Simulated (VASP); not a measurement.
Wanted: the native input for a VASP 6.6.1 run.

```yaml
Task: relaxation of cell and atoms
Functional: LDA
Potentials_or_basis: VASP PAW LDA potentials, release 64 (Mn_pv, Si)
Cutoff: 600 eV
k_mesh: 4 × 4 × 4
Occupations: gaussian, width 0.1 eV
Spin: no spin polarisation
Dipole_correction: no
Further_INCAR_settings: ALGO = Normal; EDIFF = 1e-07; IBRION = 2; EDIFFG = -0.05; NSW = 100; ISIF = 3
```

The structure of MnSi lies in POSCAR:

```
MnSi
1.0
    4.4842451800      0.0000000000      0.0000000000
    0.0000000000      4.4842451800      0.0000000000
    0.0000000000      0.0000000000      4.4842451800
Mn Si
4 4
Direct
    0.3635403900      0.1364596100      0.8635403900
    0.1364596100      0.8635403900      0.3635403900
    0.8635403900      0.3635403900      0.1364596100
    0.6364596100      0.6364596100      0.6364596100
    0.6542152300      0.8457847700      0.1542152300
    0.8457847700      0.1542152300      0.6542152300
    0.1542152300      0.6542152300      0.8457847700
    0.3457847700      0.3457847700      0.3457847700
```

One way to write it, as run:

INCAR

```
  ALGO = Normal
  EDIFF = 1E-7
  EDIFFG = -0.05
  ENCUT = 600
  IBRION = 2
  ISIF = 3
  ISMEAR = 0
  LASPH = T
  LCHARG = F
  LREAL = F
  LWAVE = F
  NELM = 100
  NSW = 100
  PREC = Accurate
  SIGMA = 0.1
```

KPOINTS

```
k-points
0
Gamma
  4 4 4
```

Potentials or basis: VASP PAW LDA potentials, release 64 (Mn_pv, Si).

The run is started by

```bash
$ cat potpaw_LDA.64/Mn_pv/POTCAR potpaw_LDA.64/Si/POTCAR > POTCAR
$ mpirun -np 1 vasp_std > vasp.out
```

Results of the run:

| Property | Result |
| --- | --- |
| Relaxed volume | 10.81 Å³/atom |
| Relaxed cell | a = 4.422 Å, b = 4.422 Å, c = 4.422 Å, α = 90.00°, β = 90.00°, γ = 90.00° |
| Space group after relaxing (to 0.1 Å) | P2_13 (No. 198) |
| Energy gained by relaxing | 14.4 meV/atom |
| Ionic steps | 5 |
| Pressure after relaxing | 0.0 GPa |
| Largest force after relaxing | 0.038 eV/Å |
| Band gap on the k mesh | zero (bands 34 and 35 overlap by 0.41 eV) |

Caveat: the run has no spin polarisation; the relaxation stopped at a loose force limit of 0.05 eV/Å, so its end isn't a converged minimum.

Wall time 4.7 min on 1 thread of AMD EPYC 7R43 64-Core Processor (Zen 3), on a shared host, peak memory 0.15 GiB.
